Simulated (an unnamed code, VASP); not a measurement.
Pd in VASP and in the unnamed code

The input INCAR:

```
SYSTEM = Pd
PREC = Accurate
ENCUT = 520
EDIFF = 1E-6
ISMEAR = -1
SIGMA = 0.05
LREAL = .FALSE.
LASPH = .TRUE.
NELM = 150
ALGO = Normal
ISIF = 2
LWAVE = .FALSE.
LCHARG = .FALSE.
ISPIN = 2
MAGMOM = 0.5
LORBIT = 11
LMAXMIX = 4
GGA = RP
NBANDS = 15
```

File KPOINTS:

```
Automatic mesh
0
G
  16 16 16
  0 0 0
```

The input POSCAR:

```
Pd
1.0
   -1.5410624707      1.5410624707      1.5410624707
    1.5410624707     -1.5410624707      1.5410624707
    1.5410624707      1.5410624707     -1.5410624707
Pd
1
Direct
    0.0000000000      0.0000000000      0.0000000000
```

Input for the unnamed code:

```yaml
crystal:
  lattice:
    - [-1.5410624707, 1.5410624707, 1.5410624707]
    - [1.5410624707, -1.5410624707, 1.5410624707]
    - [1.5410624707, 1.5410624707, -1.5410624707]
  atoms:
    - { symbol: Pd, position: [0.0, 0.0, 0.0], spin: 0.5 }
hamiltonian:
  xc: rpbe
  pseudopotentials:
    kind: paw
    paw:
      Pd: "pseudopotentials/Pd.paw"
basis:
  ecutwfc: 420
  fft_grid_basis: typed
kpoints:
  mp_grid: { grid: [16, 16, 16], shift: [0, 0, 0] }
magnetization:
  spin_polarized: true
scf:
  occupations: { method: fermi_dirac, width: 0.05 }
  lower_state_search: "off"
output:
  stress: true
```

Alike in both runs: task single point; functional RPBE; k mesh 16 × 16 × 16; occupations fermi-dirac, width 0.05 eV; collinear spin.

|  | VASP | unnamed code |
| --- | --- | --- |
| version | VASP 6.6.1 | unnamed code |
| potentials or method | VASP PAW PBE potentials, release 64 (Pd) | plane waves (420 eV) with PAW, scalar-relativistic |
| plane-wave cutoff (eV) | 520 | 420 |
| valence electrons in the cell | 10 | 18 |

```csv
,VASP,unnamed code,unnamed code less VASP
pressure (GPa),14.8,15.1,+0.37
net moment per atom (μB),0.00,0.00,0.000
```

VASP's potentials were made for PBE, not for RPBE. The functional is the same, so the differences come from potentials, cutoffs and numerics. VASP's potentials hold 10 valence electrons a cell and the unnamed code's 18, so a difference there can come from the potentials and not from the codes. The unnamed code's warnings: seeded moment not kept.
